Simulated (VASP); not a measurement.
Si2C:

```
Si C
1.0
     2.98278    0.00600   -0.04392
    -1.48620    2.65119    0.03906
    -0.28823    0.12961   19.77526
Si C
8 4
Direct
  0.36935 0.69933 0.36837
  0.31463 0.66146 0.87124
  0.32447 0.68404 0.12980
  0.34184 0.66965 0.62822
  0.32913 0.65380 0.25029
  0.35263 0.67575 0.75219
  0.65243 0.30951 0.99561
  0.67779 0.35555 0.49936
  0.67495 0.32295 0.10079
  0.67613 0.33604 0.60051
  0.64007 0.30390 0.40184
  0.64657 0.32802 0.90178
```

* Program: VASP 6.6.1
* Task: relaxation of cell and atoms
* Functional: PBE
* Potentials or basis: VASP PAW PBE potentials, release 64 (Si, C)
* Cutoff: 600 eV
* k mesh: 12 × 12 × 1
* Occupations: gaussian, width 0.2 eV
* Spin: no spin polarisation

At the start: pressure 0.5 GPa; volume 13.04 Å³/atom.

Problem. Where does the relaxation end?

Solution. Over 27 steps the energy falls by 61.0 meV/atom and the volume is 12.95 Å³/atom (-0.7 %); space group P1 (No. 1, to 0.1 Å) before, P-6m2 (No. 187, to 0.1 Å).

The path:
```tsv
step	energy change (eV)	largest force (eV/Å)	pressure (GPa)	volume (Å³)
1	0.0000	3.2898	0.46	156.52
2	-0.3308	2.5092	-1.39	157.32
3	-0.6130	1.0753	-1.51	157.01
4	-0.6844	1.0825	0.94	154.52
5	-0.7017	0.5657	0.11	155.27
6	-0.7155	0.4298	0.24	155.14
7	-0.7194	0.1804	0.18	155.18
8	-0.7235	0.1047	-0.07	155.43
9	-0.7236	0.1354	-0.13	155.50
10	-0.7260	0.0859	-0.05	155.44
11	-0.7262	0.0956	-0.02	155.42
12	-0.7283	0.0971	0.07	155.33
13	-0.7287	0.1325	0.13	155.28
14	-0.7301	0.0623	0.00	155.39
15	-0.7301	0.0807	-0.03	155.42
16	-0.7306	0.0449	-0.03	155.42
17	-0.7306	0.0606	-0.03	155.42
18	-0.7309	0.0356	0.02	155.37
19	-0.7310	0.0388	0.03	155.36
20	-0.7312	0.0346	0.00	155.39
21	-0.7312	0.0427	-0.01	155.40
22	-0.7314	0.0255	-0.02	155.40
23	-0.7314	0.0504	-0.03	155.42
24	-0.7316	0.0336	-0.02	155.40
25	-0.7317	0.0257	0.02	155.37
26	-0.7317	0.0337	0.03	155.36
27	-0.7318	0.0150	0.02	155.37
```

Final structure:
```xyz
12
Lattice="3.0165 -0.0001 0.0003 -1.5083 2.6112 0.0000 0.0029 0.0022 19.7260" Properties=species:S:1:pos:R:3 pbc="T T T"
Si    0.0079    1.7462    7.3062
Si   -0.0008    1.7386   17.1704
Si   -0.0099    1.7323    2.5560
Si    0.0083    1.7494   12.4201
Si    0.0005    1.7388    4.9302
Si    0.0033    1.7449   14.7953
Si    1.5000    0.8625    0.0003
Si    1.5174    0.8793    9.8634
C     1.4984    0.8622    1.9402
C     1.5165    0.8796   11.8033
C     1.5163    0.8762    7.9230
C     1.5074    0.8688   17.7869
```

Time and hardware: the PBE cell relaxation behind this (12 atoms in its input) needed 56 min of wall time on one MPI rank of Intel Xeon 6975P-C (Granite Rapids). Command: `mpirun -np 1 vasp_std > vasp.out`. The host was shared, so the time is rough.
